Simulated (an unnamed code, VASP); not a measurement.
**TeWSe in VASP and in the unnamed code**

The input INCAR:

```
PREC = Accurate
ENCUT = 400
EDIFF = 1E-6
ISMEAR = 0
SIGMA = 0.04
LREAL = False
LASPH = True
NELM = 120
ALGO = Normal
ISIF = 2
LWAVE = False
LCHARG = False
LDIPOL = True
IDIPOL = 3
DIPOL = 0.5 0.5 0.360
GGA = PS
IVDW = 12
NBANDS = 20
GGA_COMPAT = False
NELMDL = -8
```

Contents of KPOINTS:

```
Automatic mesh
0
Gamma
  12 12 1
```

The input POSCAR:

```
TeWSe
1.0
    3.3046191221      0.0000000000      0.0000000000
   -1.6523095610      2.8618841095      0.0000000000
    0.0000000000      0.0000000000     26.2800000000
Se W Te
1 1 1
Direct
    0.6666666667      0.3333333333      0.2940803280
    0.3333333333      0.6666666667      0.3566100460
    0.6666666667      0.3333333333      0.4287178670
```

Input for the unnamed code:

```yaml
crystal:
  lattice:
    - [3.3046191221, 0.0, 0.0]
    - [-1.652309561, 2.8618841095, 0.0]
    - [0.0, 0.0, 26.28]
  atoms:
    - { symbol: Se, position: [0.6666666667, 0.3333333333, 0.294080328] }
    - { symbol: W, position: [0.3333333333, 0.6666666667, 0.356610046] }
    - { symbol: Te, position: [0.6666666667, 0.3333333333, 0.428717867] }
basis:
  ecutwfc: 420
kpoints:
  mp_grid: { grid: [12, 12, 1] }
hamiltonian:
  xc: pbesol
  dispersion: d3bj
  pseudopotentials: { kind: paw, paw: { folder: soft_1 } }
scf:
  occupations: { method: gaussian, width: 0.04 }
  n_extra_bands: 7
  max_iter: 160
output:
  forces: true
  eigenvalues: true
  write_density: true
  write_potential: true
  elf: true
  volumetric_format: npy
efield:
  axis: 3
  dipole_correction: true
```

Alike in both runs: task single point; functional PBEsol; dispersion D3(BJ); k mesh 12 × 12 × 1; occupations gaussian, width 0.04 eV; no spin polarisation.

|  | VASP | unnamed code |
| --- | --- | --- |
| version | VASP 6.6.1 | unnamed code |
| potentials or method | VASP PAW PBE potentials, release 64 (Se, W_sv, Te) | scalar-relativistic, plane waves, PAW |
| plane-wave cutoff (eV) | 400 | 420 |
| valence electrons in the cell | 26 | 46 |

|  | VASP | unnamed code | unnamed code less VASP |
| --- | --- | --- | --- |
| gap on the k mesh at the Fermi level (eV) | 1.46 | 1.46 | -0.003 |
| least direct gap on the mesh (eV) | 1.80 | 1.81 | +0.004 |
| rms of the force components (eV/Å) | 0.034 | 0.012 | -0.0229 |

VASP's potentials were made for PBE, not for PBEsol, and the unnamed code warns of the same on its side. Atom by atom the forces differ by 0.025 eV/Å (rms over components). VASP's potentials hold 26 valence electrons a cell and the unnamed code's 46, so a difference there can come from the potentials and not from the codes. The unnamed code's warnings: vacuum below fermi.

Spin-orbit coupling is off throughout.

How long it took:

|  | VASP | unnamed code |
| --- | --- | --- |
| wall time | not given | 14 s |
| run on | 1 core | 2 threads |
| processor | Intel Xeon (Emerald Rapids) | Arm Neoverse V2 |
| launch command | `mpirun -np 1 vasp_std > vasp.out` | `dft run input.yaml --threads 2 --pin off --max-ram 5120MiB --backend cpu --events-out ev --progress --plain --runs-dir out` |

Each run was timed once on a shared host, so it is rough. A time includes anything else that the run computed. The unnamed code was a development build.
